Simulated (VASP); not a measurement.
# Y (P-1) in VASP: single point with PBE

Aim: the single point of Y with PBE.

Everything below comes from runs of VASP 6.6.1. Logs are shortened: lines on timing, memory, paths and dates and some standing lists are left out, and cuts for length are marked.

## Step 1: The cell of the first run

The typed cell holds 2 atoms: a = 3.647 Å, b = 3.647 Å, c = 5.731 Å, α = 90.00°, β = 90.00°, γ = 120.00°.

## Step 2: Single point, PBE

INCAR reads:

```
SYSTEM = Y
PREC = Accurate ; ENCUT = 500
EDIFF = 1E-6 ; ISMEAR = -1
SIGMA = 0.05 ; LREAL = .False.
LASPH = .True. ; NELM = 120
ALGO = Normal ; ISIF = 2
LWAVE = .False. ; LCHARG = .False.
GGA = PE ; NBANDS = 18
GGA_COMPAT = .False.
```

KPOINTS reads:

```
Automatic mesh
0
Gamma
  5 5 3
  0 0 0
```

POSCAR reads:

```
Y
1.0
    3.6474000000      0.0000000000      0.0000000000
   -1.8237000000      3.1587410578      0.0000000000
    0.0000000000      0.0000000000      5.7306000000
Y
2
Direct
    0.6650370000      0.3502620000      0.7515040000
    0.2988530000      0.6159180000      0.2126720000
```

Potentials or basis: VASP PAW PBE potentials, release 64 (Y_sv).

Launch:

```sh
$ cat potpaw_PBE.64/Y_sv/POTCAR > POTCAR
$ mpirun -np 1 vasp_std > vasp.out
```

OUTCAR:

```text
SYSTEM = Y
   PREC = Accurate
   ENCUT = 500
   EDIFF = 1E-6
   ISMEAR = -1
   LREAL = .False.
   LASPH = .True.
   NELM = 120
   ISIF = 2
   GGA = PE

 ion  position               nearest neighbor table
   1  0.665  0.350  0.752-   2 3.32   2 3.32   2 3.52   2 3.68   2 3.68   2 3.86
   2  0.299  0.616  0.213-   1 3.32   1 3.32   1 3.52   1 3.68   1 3.68   1 3.86

  LATTYP: Found a hexagonal cell.
 ALAT       =     3.6474000000
 C/A-ratio  =     1.5711465702

  Lattice vectors:

 A1 = (   3.6474000000,   0.0000000000,   0.0000000000)
 A2 = (  -1.8237000000,   3.1587410578,   0.0000000000)
 A3 = (   0.0000000000,   0.0000000000,   5.7306000000)

Analysis of symmetry for initial positions (statically):
=====================================================================
 Subroutine PRICEL returns:
 Original cell was already a primitive cell.

 Routine SETGRP: Setting up the symmetry group for a
 hexagonal supercell.

 Subroutine GETGRP returns: Found  2 space group operations
 (whereof  1 operations were pure point group operations)
 out of a pool of 24 trial point group operations.

The static configuration has the point symmetry C_1 .
 The point group associated with its full space group is S_2 .

Analysis of symmetry for dynamics (positions and initial velocities):
=====================================================================
 Subroutine PRICEL returns:
 Original cell was already a primitive cell.

 Routine SETGRP: Setting up the symmetry group for a
 hexagonal supercell.

 Subroutine GETGRP returns: Found  2 space group operations
 (whereof  1 operations were pure point group operations)
 out of a pool of 24 trial point group operations.

The dynamic configuration has the point symmetry C_1 .
 The point group associated with its full space group is S_2 .

 Subroutine INISYM returns: Found  2 space group operations
 (whereof  1 operations are pure point group operations),
 and found     1 'primitive' translations

----------------------------------------------------------------------------------------

                                     Primitive cell

  volume of cell :      66.0233

  direct lattice vectors                    reciprocal lattice vectors
     3.647400000  0.000000000  0.000000000     0.274167900  0.158290911  0.000000000
    -1.823700000  3.158741058  0.000000000     0.000000000  0.316581822  0.000000000
     0.000000000  0.000000000  5.730600000     0.000000000  0.000000000  0.174501797

  length of vectors
     3.647400000  3.647400000  5.730600000     0.316581822  0.316581822  0.174501797

  position of ions in fractional coordinates (direct lattice)
     0.665037000  0.350262000  0.751504000
     0.298853000  0.615918000  0.212672000

  ion indices of the primitive-cell ions
   primitive index   ion index
                 1           1
                 2           2

----------------------------------------------------------------------------------------

 KPOINTS: Automatic mesh

Automatic generation of k-mesh.
 Grid dimensions read from file:
 generate k-points for:    5    5    3

 Generating k-lattice:

  Cartesian coordinates                     Fractional coordinates (reciprocal lattice)
     0.054833580  0.031658182  0.000000000     0.200000000 -0.000000000  0.000000000
     0.000000000  0.063316364  0.000000000     0.000000000  0.200000000  0.000000000
     0.000000000  0.000000000  0.058167266     0.000000000  0.000000000  0.333333333

  Length of vectors
     0.063316364  0.063316364  0.058167266

  Shift w.r.t. Gamma in fractional coordinates (k-lattice)
     0.000000000  0.000000000  0.000000000

 Subroutine IBZKPT returns following result:
 ===========================================

 Found     38 irreducible k-points:

 Following reciprocal coordinates:
            Coordinates               Weight
  0.000000  0.000000  0.000000      1.000000
  0.200000  0.000000  0.000000      2.000000
  0.000000  0.200000  0.000000      2.000000
 -0.200000  0.200000  0.000000      2.000000
  0.400000  0.000000  0.000000      2.000000
  0.000000  0.400000  0.000000      2.000000
[... 16 lines left out ...]
 -0.400000  0.400000  0.333333      2.000000
 -0.400000 -0.000000  0.333333      2.000000
 [... further k-points ...]
   k-points           NKPTS =     38   k-points in BZ     NKDIM =     38   number of bands    NBANDS=     18
   number of dos      NEDOS =    301   number of ions     NIONS =      2
   total plane-waves  NPLWV =  32928
   dimension x,y,z NGX =    28 NGY =   28 NGZ =   42
   dimension x,y,z NGXF=    56 NGYF=   56 NGZF=   84
   ions per type =               2
   NGX,Y,Z   is equivalent  to a cutoff of  12.76, 12.76, 12.18 a.u.
   NGXF,Y,Z  is equivalent  to a cutoff of  25.52, 25.52, 24.37 a.u.
 SYSTEM =  Y
   PREC   = accura    normal or accurate (medium, high low for compatibility)
   ISTART =      0    job   : 0-new  1-cont  2-samecut
   ICHARG =      2    charge: 1-file 2-atom 10-const
   ISPIN  =      1    spin polarized calculation?
   LNONCOLLINEAR =      F non collinear calculations
   LSORBIT =      F    spin-orbit coupling
   LASPH  =      T    aspherical Exc in radial PAW
   ENCUT  =  500.0 eV  36.75 Ry    6.06 a.u.   6.65  6.65 10.45*2*pi/ulx,y,z
   NELM   =    120;   NELMIN=  2; NELMDL= -5     # of ELM steps
   EDIFF  = 0.1E-05   stopping-criterion for ELM
   LREAL  =      F    real-space projection
   EDIFFG = 0.1E-04   stopping-criterion for IOM
   NSW    =      0    number of steps for IOM
   IBRION =     -1    ionic relax: 0-MD 1-quasi-New 2-CG
   NFREE  =      0    steps in history (QN), initial steepest desc. (CG)
   ISIF   =      2    stress and relaxation
   ISYM   =      2    0-nonsym 1-usesym 2-fastsym
   POTIM  = 0.5000    time-step for ionic-motion
   TEBEG  =    0.0;   TEEND  =   0.0 temperature during run
   PSTRESS=    0.0 pullay stress
   NELECT =      22.0000    total number of electrons
   NUPDOWN=      -1.0000    fix difference up-down
   EMIN   =  10.00;   EMAX   =-10.00  energy-range for DOS
   EFERMI =   0.00;   METHOD = LEGACY
   ISMEAR =    -1;   SIGMA  =   0.05  broadening in eV -4-tet -1-fermi 0-gaus
   EFERMI_NEDOS =   21; number of points for ismear=-14 and -15
   IALGO  =     38    algorithm
   IMIX   =      4    mixing-type and parameters
     AMIX     =   0.40;   BMIX     =  1.00
     AMIX_MAG =   1.60;   BMIX_MAG =  1.00
  volume/ion in A,a.u.               =      33.01       222.77
  Fermi-wavevector in a.u.,A,eV,Ry     =   1.134967  2.144777 17.526345  1.288150
  Thomas-Fermi vector in A             =   2.271671
   LORBIT       =      0    0 simple, 1 ext, 2 COOP (PROOUT), +10 PAW based schemes
   GGA     = PE    functional components
   LHFCALC =     F    Hartree Fock is set to
   AEXX    =    0.0000 exact exchange contribution
   IVDW    =     0    specifies the selected vdW correction
   LEPSILON=     F    determine dielectric tensor
   LRPA    =     F    only Hartree local field effects (RPA)
 non-spin polarized calculation
  energy-cutoff  :      500.00
  volume of cell :       66.02
 maximum number of plane-waves:      1701
   NGX = 13   NGY = 13   NGZ = 21

 number of electron      22.0000000 magnetization

 Free energy of the ion-electron system (eV)
  ---------------------------------------------------
  ext. energy  EPLUGINS =         0.00000000
  ---------------------------------------------------
  free energy    TOTEN  =       -12.74226447 eV

  energy without entropy =      -12.69679300  energy(sigma->0) =      -12.71952873

 E-fermi :   2.9369     XC(G=0):  -9.3886

 val. band max:        2.9301005236   @ k =   0.0000  -0.2000   0.3333
 cond. band min:       2.9779152575   @ k =  -0.4000   0.4000   0.0000
 fundamental gap:      0.0478147339
 Fermi energy:         2.9369191398

 k-point     1 :       0.0000    0.0000    0.0000
  band No.  band energies     occupation
      1     -39.6965      2.00000
      2     -39.6088      2.00000
      3     -20.0034      2.00000
      4     -19.5224      2.00000
      5     -19.4734      2.00000
      6     -19.4169      2.00000
[... 10 lines left out ...]
     17       5.7806      0.00000
     18       6.2592      0.00000

 k-point     2 :       0.2000    0.0000    0.0000
  band No.  band energies     occupation
      1     -39.6767      2.00000
      2     -39.6049      2.00000
      3     -19.9377      2.00000
      4     -19.6486      2.00000
      5     -19.5287      2.00000
      6     -19.5186      2.00000
[... 10 lines left out ...]
     17       5.8105      0.00000
     18       6.2141      0.00000

 k-point     3 :       0.0000    0.2000    0.0000
  band No.  band energies     occupation
      1     -39.6794      2.00000
      2     -39.6023      2.00000
      3     -19.9517      2.00000
      4     -19.6198      2.00000
      5     -19.5608      2.00000
      6     -19.5293      2.00000
[... 10 lines left out ...]
     17       5.8652      0.00000
     18       6.2568      0.00000

 k-point     4 :      -0.2000    0.2000    0.0000
  band No.  band energies     occupation
      1     -39.6766      2.00000
      2     -39.6050      2.00000
      3     -19.9375      2.00000
      4     -19.6488      2.00000
      5     -19.5285      2.00000
      6     -19.5182      2.00000
[... 10 lines left out ...]
     17       5.8152      0.00000
     18       6.2091      0.00000

 k-point     5 :       0.4000    0.0000    0.0000
  band No.  band energies     occupation
      1     -39.6375      2.00000
      2     -39.6055      2.00000
      3     -19.8701      2.00000
      4     -19.8190      2.00000
      5     -19.6611      2.00000
      6     -19.5952      2.00000
[... 10 lines left out ...]
     17       7.5367      0.00000
     18       7.7971      0.00000

 k-point     6 :       0.0000    0.4000    0.0000
  band No.  band energies     occupation
      1     -39.6496      2.00000
      2     -39.5936      2.00000
      3     -19.8751      2.00000
      4     -19.8435      2.00000
      5     -19.6772      2.00000
      6     -19.6205      2.00000
[... 10 lines left out ...]
     17       7.3851      0.00000
     18       7.8059      0.00000

 k-point     7 :      -0.4000    0.4000    0.0000
  band No.  band energies     occupation
      1     -39.6373      2.00000
      2     -39.6057      2.00000
      3     -19.8707      2.00000
      4     -19.8178      2.00000
      5     -19.6605      2.00000
      6     -19.5953      2.00000
[... 10 lines left out ...]
     17       7.5396      0.00000
     18       7.7963      0.00000

 k-point     8 :       0.2000    0.2000    0.0000
  band No.  band energies     occupation
      1     -39.6521      2.00000
      2     -39.5984      2.00000
      3     -19.8686      2.00000
      4     -19.7305      2.00000
      5     -19.7254      2.00000
      6     -19.5684      2.00000
[... 10 lines left out ...]
     17       7.0350      0.00000
     18       7.5960      0.00000
[... 229 lines left out ...]
     17       6.2882      0.00000
     18       6.6067      0.00000

 k-point    20 :       0.2000   -0.2000    0.3333
  band No.  band energies     occupation
      1     -39.6659      2.00000
      2     -39.6159      2.00000
      3     -19.8755      2.00000
      4     -19.6630      2.00000
      5     -19.5419      2.00000
      6     -19.5107      2.00000
[... 10 lines left out ...]
     17       6.5535      0.00000
     18       6.8264      0.00000

 k-point    21 :       0.4000    0.0000    0.3333
  band No.  band energies     occupation
      1     -39.6325      2.00000
      2     -39.6104      2.00000
      3     -19.9145      2.00000
      4     -19.8930      2.00000
      5     -19.5921      2.00000
      6     -19.5405      2.00000
[... 10 lines left out ...]
     17       7.5922      0.00000
     18       7.6963      0.00000

 k-point    22 :       0.0000    0.4000    0.3333
  band No.  band energies     occupation
      1     -39.6412      2.00000
      2     -39.6020      2.00000
      3     -19.9100      2.00000
      4     -19.8258      2.00000
      5     -19.6301      2.00000
      6     -19.5920      2.00000
[... 10 lines left out ...]
     17       6.9747      0.00000
     18       7.7609      0.00000

 k-point    23 :      -0.4000    0.4000    0.3333
  band No.  band energies     occupation
      1     -39.6323      2.00000
      2     -39.6106      2.00000
      3     -19.9144      2.00000
      4     -19.8939      2.00000
      5     -19.5913      2.00000
      6     -19.5400      2.00000
[... 10 lines left out ...]
     17       7.5936      0.00000
     18       7.6967      0.00000

 k-point    24 :      -0.4000   -0.0000    0.3333
  band No.  band energies     occupation
      1     -39.6326      2.00000
      2     -39.6103      2.00000
      3     -19.9403      2.00000
      4     -19.8604      2.00000
      5     -19.5944      2.00000
      6     -19.5616      2.00000
[... 10 lines left out ...]
     17       7.3707      0.00000
     18       7.7098      0.00000

 [... further k-points ...]

------------------------ aborting loop because EDIFF is reached ----------------------------------------

  FORCE on cell =-STRESS in cart. coord.  units (eV):
  Direction    XX          YY          ZZ          XY          YZ          ZX
  --------------------------------------------------------------------------------------
  -------------------------------------------------------------------------------------
  Total        0.2097841     -0.1930599      0.1619846     -0.0052042      0.1841627     -0.0055779
  in kB        5.0907957     -4.6849527      3.9308518     -0.1262893      4.4690462     -0.1353585
  external PRESSURE =       1.4455649 kB  Pullay stress =       0.0000000 kB

 VOLUME and BASIS-vectors are now :
 -----------------------------------------------------------------------------
  energy-cutoff  :      500.00
  volume of cell :       66.02
      direct lattice vectors                 reciprocal lattice vectors
     3.647400000  0.000000000  0.000000000     0.274167900  0.158290911  0.000000000
    -1.823700000  3.158741058  0.000000000     0.000000000  0.316581822  0.000000000
     0.000000000  0.000000000  5.730600000     0.000000000  0.000000000  0.174501797

 POSITION                                       TOTAL-FORCE (eV/Angst)
 -----------------------------------------------------------------------------------
      1.78688      1.10639      4.30657         0.005449     -0.130777     -0.767270
     -0.03321      1.94553      1.21874        -0.005449      0.130777      0.767270
 -----------------------------------------------------------------------------------
    total drift:                               -0.000000      0.000001      0.000000

  FREE ENERGIE OF THE ION-ELECTRON SYSTEM (eV)
  ---------------------------------------------------
  free  energy   TOTEN  =       -12.7422644671 eV

  energy  without entropy=      -12.6967930010  energy(sigma->0) =      -12.71952873
```

Run time: 50 s. Hardware: 1 thread of Intel Xeon Platinum 8375C at 2.90GHz (Ice Lake), shared host; peak memory 0.2 GiB.

Results:

- Free energy: -12.7423 eV
- Pressure: 0.1 GPa
- Largest force: 0.778 eV/Å
- Band gap on the k mesh: zero (bands 11 and 12 overlap by 1.07 eV)

Forces on the atoms (eV/Å):
```
Y    0.005 -0.131 -0.767
Y   -0.005  0.131  0.767
```

Caveat: the k points lie up to 0.40 Å⁻¹ apart, too coarse for converged energies and pressures of a metal.

The gap in the log of VASP goes by the Fermi energy; the results here count the filled bands.